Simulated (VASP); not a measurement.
# BN (P3m1) in VASP: single point with r2SCAN

Aim: the single point of BN with r2SCAN.

All numbers are computed with VASP 6.6.1; they aren't measurements. Logs are shortened: lines on timing, memory, paths and dates and some standing lists are left out, and cuts for length are marked.

### 1 The cell of the first run

The structure is trigonal, space group P3m1 (No. 156). Conventional cell: a = 2.554 Å, b = 2.554 Å, c = 4.227 Å, α = 90.00°, β = 90.00°, γ = 120.00°. B (site symmetry 3m) has 4 N at 1.36 to 1.57 Å within 1.8 Å. Within 2.1 Å of B (site symmetry 3m) lie 4 N at 1.58 to 1.66 Å. N (site symmetry 3m) has 4 B at 1.36 to 1.66 Å within 1.8 Å. N (site symmetry 3m) has 4 B at 1.57 to 1.58 Å within 2.1 Å.

### 2 Single point, r2SCAN (atom 3 (N) moved by (+0.000, +0.225) A along x and z)

Contents of POSCAR:

```
BN
1.0
    2.5539396017      0.0000000000      0.0000000000
   -1.2769698009      2.2117765748      0.0000000000
    0.0000000000      0.0000000000      4.2268550000
B N
2 2
Direct
    0.6666666667      0.3333333333      0.9997240000
    0.3333333333      0.6666666667      0.4997240000
    0.6666666667      0.3333333333      0.6785070666
    0.3333333333      0.6666666667      0.1252760000
```

Contents of INCAR.step1:

```
PREC = Accurate
ENCUT = 1460
ISMEAR = 0
SIGMA = 0.05
LREAL = False
LASPH = True
NELM = 120
NBANDS = 16
GGA = PE
ALGO = Normal
EDIFF = 1E-5
LWAVE = True
LCHARG = False
GGA_COMPAT = False
```

Contents of INCAR.step2:

```
PREC = Accurate
ENCUT = 1460
EDIFF = 1E-6
ISMEAR = 0
SIGMA = 0.05
LREAL = False
LASPH = True
NELM = 120
ALGO = Normal
ISIF = 2
LWAVE = False
LCHARG = False
METAGGA = R2SCAN
LMIXTAU = True
NBANDS = 16
ISTART = 1
GGA_COMPAT = False
```

Contents of KPOINTS:

```
Automatic mesh
0
Gamma
  12 12 6
```

Potentials or basis: VASP PAW PBE potentials, release 64 (B_h, N_h).

Command:

```bash
cat potpaw_PBE.64/B_h/POTCAR potpaw_PBE.64/N_h/POTCAR > POTCAR
cp INCAR.step1 INCAR
mpirun -np 1 vasp_std > vasp.out
cp INCAR.step2 INCAR
mpirun -np 1 vasp_std > vasp.out
```

OUTCAR:

```text
PREC = Accurate
   ENCUT = 1460
   EDIFF = 1E-6
   ISMEAR = 0
   LREAL = False
   LASPH = True
   NELM = 120
   ISIF = 2
   METAGGA = R2SCAN
   ISTART = 1

 ion  position               nearest neighbor table
   1  0.667  0.333  1.000-   3 1.36
   2  0.333  0.667  0.500-
   3  0.667  0.333  0.679-   1 1.36
   4  0.333  0.667  0.125-

  LATTYP: Found a hexagonal cell.
 ALAT       =     2.5539396017
 C/A-ratio  =     1.6550332659

  Lattice vectors:

 A1 = (   2.5539396017,   0.0000000000,   0.0000000000)
 A2 = (  -1.2769698009,   2.2117765748,   0.0000000000)
 A3 = (   0.0000000000,   0.0000000000,   4.2268550000)

Analysis of symmetry for initial positions (statically):
=====================================================================
 Subroutine PRICEL returns:
 Original cell was already a primitive cell.

 Routine SETGRP: Setting up the symmetry group for a
 hexagonal supercell.

 Subroutine GETGRP returns: Found  6 space group operations
 (whereof  6 operations were pure point group operations)
 out of a pool of 24 trial point group operations.

The static configuration has the point symmetry C_3v.

Analysis of symmetry for dynamics (positions and initial velocities):
=====================================================================
 Subroutine PRICEL returns:
 Original cell was already a primitive cell.

 Routine SETGRP: Setting up the symmetry group for a
 hexagonal supercell.

 Subroutine GETGRP returns: Found  6 space group operations
 (whereof  6 operations were pure point group operations)
 out of a pool of 24 trial point group operations.

The dynamic configuration has the point symmetry C_3v.

 Subroutine INISYM returns: Found  6 space group operations
 (whereof  6 operations are pure point group operations),
 and found     1 'primitive' translations

----------------------------------------------------------------------------------------

                                     Primitive cell

  volume of cell :      23.8764

  direct lattice vectors                    reciprocal lattice vectors
     2.553939602  0.000000000  0.000000000     0.391551938  0.226062617  0.000000000
    -1.276969801  2.211776575  0.000000000     0.000000000  0.452125233  0.000000000
     0.000000000  0.000000000  4.226855000     0.000000000  0.000000000  0.236582518

  length of vectors
     2.553939602  2.553939602  4.226855000     0.452125233  0.452125233  0.236582518

  position of ions in fractional coordinates (direct lattice)
     0.666666667  0.333333333  0.999724000
     0.333333333  0.666666667  0.499724000
     0.666666667  0.333333333  0.678507067
     0.333333333  0.666666667  0.125276000

  ion indices of the primitive-cell ions
   primitive index   ion index
                 1           1
                 2           2
                 3           3
                 4           4

----------------------------------------------------------------------------------------

 KPOINTS: Automatic mesh

Automatic generation of k-mesh.
 Grid dimensions read from file:
 generate k-points for:   12   12    6

 Generating k-lattice:

  Cartesian coordinates                     Fractional coordinates (reciprocal lattice)
     0.032629328  0.018838551  0.000000000     0.083333333  0.000000000  0.000000000
     0.000000000  0.037677103  0.000000000     0.000000000  0.083333333  0.000000000
     0.000000000  0.000000000  0.039430420     0.000000000  0.000000000  0.166666667

  Length of vectors
     0.037677103  0.037677103  0.039430420

  Shift w.r.t. Gamma in fractional coordinates (k-lattice)
     0.000000000  0.000000000  0.000000000

 Subroutine IBZKPT returns following result:
 ===========================================

 Found    100 irreducible k-points:

 Following reciprocal coordinates:
            Coordinates               Weight
  0.000000  0.000000  0.000000      1.000000
  0.083333  0.000000  0.000000      6.000000
  0.166667  0.000000  0.000000      6.000000
  0.250000  0.000000  0.000000      6.000000
  0.333333  0.000000  0.000000      6.000000
  0.416667  0.000000  0.000000      6.000000
[... 16 lines left out ...]
  0.166667  0.000000  0.166667      6.000000
  0.000000  0.166667  0.166667      6.000000
 [... further k-points ...]
   k-points           NKPTS =    100   k-points in BZ     NKDIM =    100   number of bands    NBANDS=     16
   number of dos      NEDOS =    301   number of ions     NIONS =      4
   total plane-waves  NPLWV =  55296
   dimension x,y,z NGX =    32 NGY =   32 NGZ =   54
   dimension x,y,z NGXF=    64 NGYF=   64 NGZF=  108
   ions per type =               2   2
   NGX,Y,Z   is equivalent  to a cutoff of  20.83, 20.83, 21.24 a.u.
   NGXF,Y,Z  is equivalent  to a cutoff of  41.66, 41.66, 42.48 a.u.
 SYSTEM =  unknown system
   PREC   = accura    normal or accurate (medium, high low for compatibility)
   ISTART =      1    job   : 0-new  1-cont  2-samecut
   ICHARG =      0    charge: 1-file 2-atom 10-const
   ISPIN  =      1    spin polarized calculation?
   LNONCOLLINEAR =      F non collinear calculations
   LSORBIT =      F    spin-orbit coupling
   LASPH  =      T    aspherical Exc in radial PAW
   ENCUT  = 1460.0 eV 107.31 Ry   10.36 a.u.   7.96  7.96 13.17*2*pi/ulx,y,z
   NELM   =    120;   NELMIN=  2; NELMDL=  0     # of ELM steps
   EDIFF  = 0.1E-05   stopping-criterion for ELM
   LREAL  =      F    real-space projection
   EDIFFG = 0.1E-04   stopping-criterion for IOM
   NSW    =      0    number of steps for IOM
   IBRION =     -1    ionic relax: 0-MD 1-quasi-New 2-CG
   NFREE  =      0    steps in history (QN), initial steepest desc. (CG)
   ISIF   =      2    stress and relaxation
   ISYM   =      2    0-nonsym 1-usesym 2-fastsym
   POTIM  = 0.5000    time-step for ionic-motion
   TEBEG  =    0.0;   TEEND  =   0.0 temperature during run
   PSTRESS=    0.0 pullay stress
   NELECT =      16.0000    total number of electrons
   NUPDOWN=      -1.0000    fix difference up-down
   EMIN   =  10.00;   EMAX   =-10.00  energy-range for DOS
   EFERMI =   0.00;   METHOD = LEGACY
   ISMEAR =     0;   SIGMA  =   0.05  broadening in eV -4-tet -1-fermi 0-gaus
   EFERMI_NEDOS =   21; number of points for ismear=-14 and -15
   IALGO  =     38    algorithm
   IMIX   =      4    mixing-type and parameters
     AMIX     =   0.40;   BMIX     =  1.00
     AMIX_MAG =   1.60;   BMIX_MAG =  1.00
  volume/ion in A,a.u.               =       5.97        40.28
  Fermi-wavevector in a.u.,A,eV,Ry     =   1.432600  2.707222 27.923836  2.052344
  Thomas-Fermi vector in A             =   2.552210
   LORBIT       =      0    0 simple, 1 ext, 2 COOP (PROOUT), +10 PAW based schemes
   METAGGA = R2SCAN    functional components
   LHFCALC =     F    Hartree Fock is set to
   AEXX    =    0.0000 exact exchange contribution
   IVDW    =     0    specifies the selected vdW correction
   LEPSILON=     F    determine dielectric tensor
   LRPA    =     F    only Hartree local field effects (RPA)
 non-spin polarized calculation
 Gauss-broadening in eV      SIGMA  =   0.05
  energy-cutoff  :     1460.00
  volume of cell :       23.88
 maximum number of plane-waves:      3050
   NGX = 15   NGY = 15   NGZ = 27

 number of electron      16.0000000 magnetization

 Free energy of the ion-electron system (eV)
  ---------------------------------------------------
  ext. energy  EPLUGINS =         0.00000000
  ---------------------------------------------------
  free energy    TOTEN  =       -37.15946969 eV

  energy without entropy =      -37.15946969  energy(sigma->0) =      -37.15946969

 E-fermi :   9.8432     XC(G=0): -13.6916

 val. band max:        9.5894386957   @ k =   0.0000   0.0000   0.0000
 cond. band min:      13.2069711560   @ k =   0.3333   0.3333   0.0000
 fundamental gap:      3.6175324603
 Fermi energy:         9.8432427584

 k-point     1 :       0.0000    0.0000    0.0000
  band No.  band energies     occupation
      1     -12.5109      2.00000
      2      -8.1867      2.00000
      3      -2.6222      2.00000
      4       6.8158      2.00000
      5       6.8158      2.00000
      6       7.3835      2.00000
[... 8 lines left out ...]
     15      22.0161      0.00000
     16      27.4559      0.00000

 k-point     2 :       0.0833    0.0000    0.0000
  band No.  band energies     occupation
      1     -12.3554      2.00000
      2      -8.0676      2.00000
      3      -2.4738      2.00000
      4       6.0289      2.00000
      5       6.5305      2.00000
      6       7.3000      2.00000
[... 8 lines left out ...]
     15      22.4481      0.00000
     16      27.0028      0.00000

 k-point     3 :       0.1667    0.0000    0.0000
  band No.  band energies     occupation
      1     -11.8946      2.00000
      2      -7.7295      2.00000
      3      -2.0346      2.00000
      4       4.2955      2.00000
      5       5.8606      2.00000
      6       6.7334      2.00000
[... 8 lines left out ...]
     15      23.5751      0.00000
     16      25.9161      0.00000

 k-point     4 :       0.2500    0.0000    0.0000
  band No.  band energies     occupation
      1     -11.1482      2.00000
      2      -7.2440      2.00000
      3      -1.3260      2.00000
      4       2.2847      2.00000
      5       5.1096      2.00000
      6       5.3636      2.00000
[... 8 lines left out ...]
     15      25.0470      0.00000
     16      25.9824      0.00000
[... 324 lines left out ...]
 k-point    22 :       0.0000    0.0833    0.1667
  band No.  band energies     occupation
      1     -12.2034      2.00000
      2      -8.5887      2.00000
      3      -1.6705      2.00000
      4       6.0598      2.00000
      5       6.6426      2.00000
      6       6.6841      2.00000
[... 8 lines left out ...]
     15      22.1434      0.00000
     16      26.9567      0.00000

 k-point    23 :       0.1667    0.0000    0.1667
  band No.  band energies     occupation
      1     -11.7454      2.00000
      2      -8.2204      2.00000
      3      -1.2929      2.00000
      4       4.3688      2.00000
      5       5.9905      2.00000
      6       6.2603      2.00000
[... 8 lines left out ...]
     15      23.1398      0.00000
     16      26.3977      0.00000

 k-point    24 :       0.0000    0.1667    0.1667
  band No.  band energies     occupation
      1     -11.7450      2.00000
      2      -8.2224      2.00000
      3      -1.2836      2.00000
      4       4.4266      2.00000
      5       5.9822      2.00000
      6       6.0658      2.00000
[... 8 lines left out ...]
     15      23.2920      0.00000
     16      26.1229      0.00000

 [... further k-points ...]

------------------------ aborting loop because EDIFF is reached ----------------------------------------

  FORCE on cell =-STRESS in cart. coord.  units (eV):
  Direction    XX          YY          ZZ          XY          YZ          ZX
  --------------------------------------------------------------------------------------
  -------------------------------------------------------------------------------------
  Total       -0.0656996     -0.0656996      2.7868647      0.0000000      0.0000000     -0.0000000
  in kB       -4.4086314     -4.4086314    187.0067305      0.0000000      0.0000000     -0.0000000
  external PRESSURE =      59.3964893 kB  Pullay stress =       0.0000000 kB

 VOLUME and BASIS-vectors are now :
 -----------------------------------------------------------------------------
  energy-cutoff  :     1460.00
  volume of cell :       23.88
      direct lattice vectors                 reciprocal lattice vectors
     2.553939602  0.000000000  0.000000000     0.391551938  0.226062617  0.000000000
    -1.276969801  2.211776575  0.000000000     0.000000000  0.452125233  0.000000000
     0.000000000  0.000000000  4.226855000     0.000000000  0.000000000  0.236582518

 POSITION                                       TOTAL-FORCE (eV/Angst)
 -----------------------------------------------------------------------------------
      1.27697      0.73726      4.22569         0.000000     -0.000000      4.858266
     -0.00000      1.47452      2.11226         0.000000     -0.000000      3.337976
      1.27697      0.73726      2.86795        -0.000000      0.000000    -11.500366
     -0.00000      1.47452      0.52952        -0.000000      0.000000      3.304124
 -----------------------------------------------------------------------------------
    total drift:                                0.000000      0.000000     -0.008440

  FREE ENERGIE OF THE ION-ELECTRON SYSTEM (eV)
  ---------------------------------------------------
  free  energy   TOTEN  =       -37.1594696900 eV

  energy  without entropy=      -37.1594696900  energy(sigma->0) =      -37.15946969
```

Wall time 7.3 min (1 thread of Intel Xeon Platinum 8259CL at 2.50GHz (Skylake/Cascade Lake), shared host); peak memory 0.33 GiB.

What came out:

```yaml
Free_energy: -37.1595 eV
Pressure: 5.9 GPa
Largest_force: 11.500 eV/Å
Band_gap_on_the_k_mesh: 3.62 eV (least direct gap 7.63 eV)
```

Forces on the atoms (eV/Å):
```
B     0.000   0.000   4.858
B     0.000   0.000   3.338
N     0.000   0.000 -11.500
N     0.000   0.000   3.304
```

Caveat: the cell differs from its parent crystal (atom 3 (N) moved by (+0.000, +0.225) A along x and z); the stress differs along the axes, from -0 to 19 GPa; the PAW data sets were made with another functional, which shifts forces and pressure a little.
